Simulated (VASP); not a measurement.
# Ti in VASP: relaxation of the atoms with LDA

Aim: the relaxation of the atoms of Ti with LDA.

Everything below comes from runs of VASP 6.6.1. Logs are shortened: lines on timing, memory, paths and dates and some standing lists are left out, and cuts for length are marked.

### 1 The cell of the first run

The cell holds a slab with vacuum, 2 atoms: a = 2.864 Å, b = 4.535 Å, c = 16.827 Å, α = 90.00°, β = 90.00°, γ = 90.00°.

### 2 Relaxation of the atoms, LDA

Contents of INCAR:

```
ALGO = Normal ; DIPOL = 0.5 0.5 0.500
EDIFF = 1E-7 ; EDIFFG = -0.01
ENCUT = 450 ; GGA = CA
GGA_COMPAT = False ; IBRION = 2
IDIPOL = 3 ; ISIF = 2
ISMEAR = -1 ; LASPH = True
LCHARG = False ; LDIPOL = True
LREAL = False ; LWAVE = False
NELM = 120 ; NELMDL = -8
NELMIN = 4 ; NSW = 32
PREC = Accurate ; SIGMA = 0.05
```

Contents of KPOINTS:

```
k-points
0
Gamma
  14 9 1
```

Contents of POSCAR:

```
Ti
1.0
    2.8639314136      0.0000000000      0.0000000000
    0.0000000000      4.5350255008      0.0000000000
    0.0000000000      0.0000000000     16.8267000000
Ti
2
Direct
    0.7500000000      0.7500000000      0.4792892901
    0.2500000000      0.2500000000      0.5207107099
```

Potentials or basis: VASP PAW LDA potentials, release 64 (Ti_sv).

Command:

```sh
> cat potpaw_LDA.64/Ti_sv/POTCAR > POTCAR
> mpirun -np 1 vasp_std > vasp.out
```

OUTCAR:

```text
EDIFF = 1E-7
   EDIFFG = -0.01
   ENCUT = 450
   GGA = CA
   IBRION = 2
   ISIF = 2
   ISMEAR = -1
   LASPH = True
   LREAL = False
   NELM = 120
   NELMDL = -8
   NELMIN = 4
   NSW = 32
   PREC = Accurate

 ion  position               nearest neighbor table
   1  0.750  0.750  0.479-   2 2.77   2 2.77   2 2.77   2 2.77
   2  0.250  0.250  0.521-   1 2.77   1 2.77   1 2.77   1 2.77

  LATTYP: Found a simple orthorhombic cell.
 ALAT       =     2.8639314136
 B/A-ratio  =     1.5834965458
 C/A-ratio  =     5.8753851158

  Lattice vectors:

 A1 = (   2.8639314136,   0.0000000000,   0.0000000000)
 A2 = (   0.0000000000,   4.5350255008,   0.0000000000)
 A3 = (   0.0000000000,   0.0000000000,  16.8267000000)

Analysis of symmetry for initial positions (statically):
=====================================================================
 Subroutine PRICEL returns:
 Original cell was already a primitive cell.

 Routine SETGRP: Setting up the symmetry group for a
 simple orthorhombic supercell.

 Subroutine GETGRP returns: Found  8 space group operations
 (whereof  2 operations were pure point group operations)
 out of a pool of  8 trial point group operations.

The static configuration has the point symmetry S_2 .
 The point group associated with its full space group is D_2h.

Analysis of symmetry for dynamics (positions and initial velocities):
=====================================================================
 Subroutine PRICEL returns:
 Original cell was already a primitive cell.

 Routine SETGRP: Setting up the symmetry group for a
 simple orthorhombic supercell.

 Subroutine GETGRP returns: Found  8 space group operations
 (whereof  2 operations were pure point group operations)
 out of a pool of  8 trial point group operations.

The dynamic configuration has the point symmetry S_2 .
 The point group associated with its full space group is D_2h.

 Subroutine INISYM returns: Found  8 space group operations
 (whereof  2 operations are pure point group operations),
 and found     1 'primitive' translations

----------------------------------------------------------------------------------------

                                     Primitive cell

  volume of cell :     218.5452

  direct lattice vectors                    reciprocal lattice vectors
     2.863931414  0.000000000  0.000000000     0.349170373  0.000000000  0.000000000
[... 92 lines left out ...]
   ISIF   =      2    stress and relaxation
   ISYM   =      2    0-nonsym 1-usesym 2-fastsym
   POTIM  = 0.5000    time-step for ionic-motion
   TEBEG  =    0.0;   TEEND  =   0.0 temperature during run
   PSTRESS=    0.0 pullay stress
   NELECT =      24.0000    total number of electrons
   NUPDOWN=      -1.0000    fix difference up-down
   EMIN   =  10.00;   EMAX   =-10.00  energy-range for DOS
   EFERMI =   0.00;   METHOD = LEGACY
   ISMEAR =    -1;   SIGMA  =   0.05  broadening in eV -4-tet -1-fermi 0-gaus
   EFERMI_NEDOS =   21; number of points for ismear=-14 and -15
   IALGO  =     38    algorithm
   IMIX   =      4    mixing-type and parameters
     AMIX     =   0.40;   BMIX     =  1.00
     AMIX_MAG =   1.60;   BMIX_MAG =  1.00
  volume/ion in A,a.u.               =     109.27       737.41
  Fermi-wavevector in a.u.,A,eV,Ry     =   0.783968  1.481484  8.362213  0.614605
  Thomas-Fermi vector in A             =   1.888004
   LORBIT       =      0    0 simple, 1 ext, 2 COOP (PROOUT), +10 PAW based schemes
   GGA     = CA    functional components
   LHFCALC =     F    Hartree Fock is set to
   AEXX    =    0.0000 exact exchange contribution
   IVDW    =     0    specifies the selected vdW correction
   LEPSILON=     F    determine dielectric tensor
   LRPA    =     F    only Hartree local field effects (RPA)
 conjugate gradient relaxation of ions
 non-spin polarized calculation
  energy-cutoff  :      450.00
  volume of cell :      218.55
 maximum number of plane-waves:      4772
 NGX is ok and might be reduce to    20

 number of electron      23.9999979 magnetization

 dipolmoment           0.000000      0.000000      0.000000 electrons x Angstroem

 Free energy of the ion-electron system (eV)
  ---------------------------------------------------
  ext. energy  EPLUGINS =         0.00000000
  ---------------------------------------------------
  free energy    TOTEN  =       -13.02224450 eV

  energy without entropy =      -12.98839899  energy(sigma->0) =      -13.00532175

 E-fermi :  -2.2729     XC(G=0):  -3.0936

 val. band max:       -2.2918811553   @ k =   0.2857   0.2222   0.0000
 cond. band min:      -2.2640565860   @ k =   0.0714   0.0000   0.0000
 fundamental gap:      0.0278245693
 Fermi energy:        -2.2728807305

 k-point     1 :       0.0000    0.0000    0.0000
  band No.  band energies     occupation
      1     -58.4127      2.00000
      2     -58.2666      2.00000
      3     -35.2606      2.00000
      4     -35.1151      2.00000
      5     -35.0688      2.00000
      6     -34.8276      2.00000
[... 433 lines left out ...]
      3     -35.2369      2.00000
      4     -35.2369      2.00000
      5     -35.0337      2.00000
      6     -35.0337      2.00000
[... 8 lines left out ...]
     15      -0.6795      0.00000
     16      -0.6795      0.00000

 [... further k-points ...]

------------------------ aborting loop because EDIFF is reached ----------------------------------------

 vacuum level on the upper side and lower side of the slab       (xc-potential included)        -0.101        -0.101

  FORCE on cell =-STRESS in cart. coord.  units (eV):
  Direction    XX          YY          ZZ          XY          YZ          ZX
  --------------------------------------------------------------------------------------
  -------------------------------------------------------------------------------------
  Total       -4.8002617     -5.3068714     -0.0759694      0.0000000      0.0000000      0.0000000
  in kB      -35.1912100    -38.9052178     -0.5569394      0.0000000      0.0000000      0.0000000
  external PRESSURE =     -24.8844558 kB  Pullay stress =       0.0000000 kB

 VOLUME and BASIS-vectors are now :
 -----------------------------------------------------------------------------
  energy-cutoff  :      450.00
  volume of cell :      218.55
      direct lattice vectors                 reciprocal lattice vectors
     2.863931414  0.000000000  0.000000000     0.349170373  0.000000000  0.000000000
     0.000000000  4.535025501  0.000000000     0.000000000  0.220505927  0.000000000
     0.000000000  0.000000000 16.826700000     0.000000000  0.000000000  0.059429359

 POSITION                                       TOTAL-FORCE (eV/Angst)
 -----------------------------------------------------------------------------------
      2.14795      3.40127      8.06486         0.000000      0.000000      0.001072
      0.71598      1.13376      8.76184         0.000000      0.000000     -0.001072
 -----------------------------------------------------------------------------------
    total drift:                                0.000000      0.000000     -0.000000

  FREE ENERGIE OF THE ION-ELECTRON SYSTEM (eV)
  ---------------------------------------------------
  free  energy   TOTEN  =       -13.0222445043 eV

  energy  without entropy=      -12.9883989940  energy(sigma->0) =      -13.00532175

 reached required accuracy - stopping structural energy minimisation

 vacuum level on the upper side and lower side of the slab         2.021         2.021
```

OSZICAR:

```text
N       E                     dE             d eps       ncg     rms          rms(c)
DAV:   1     0.178526435574E+03    0.17853E+03   -0.12410E+04  1776   0.113E+03
DAV:   2     0.128767780430E+02   -0.16565E+03   -0.16506E+03  1608   0.347E+02
DAV:   3    -0.120523605127E+02   -0.24929E+02   -0.24747E+02  2544   0.102E+02
[... 17 lines left out ...]
DAV:  21    -0.130222302337E+02   -0.53941E-04   -0.84699E-06  1128   0.104E-02    0.111E-03
DAV:  22    -0.130222404879E+02   -0.10254E-04   -0.12527E-06  1416   0.686E-03    0.525E-04
DAV:  23    -0.130222436854E+02   -0.31975E-05   -0.27418E-07  1272   0.248E-03    0.120E-04
DAV:  24    -0.130222444077E+02   -0.72237E-06   -0.46144E-08  1184   0.114E-03    0.478E-05
DAV:  25    -0.130222445043E+02   -0.96594E-07   -0.32019E-09  1032   0.483E-04
   1 F= -.13022245E+02 E0= -.13005322E+02  d E =-.130222E+02
```

Wall time 84 s (1 thread of AMD EPYC 9R45 (Zen 5), shared host); peak memory 0.23 GiB.

Results:

* Free energy: -13.0222 eV
* Band gap on the k mesh: zero (bands 12 and 13 overlap by 0.13 eV)

Final structure:
```
Ti
1.0
     2.86393    0.00000    0.00000
     0.00000    4.53503    0.00000
     0.00000    0.00000   16.82670
Ti
2
Direct
  0.75000 0.75000 0.47929
  0.25000 0.25000 0.52071
```

The gap in the log of VASP goes by the Fermi energy; the results here count the filled bands.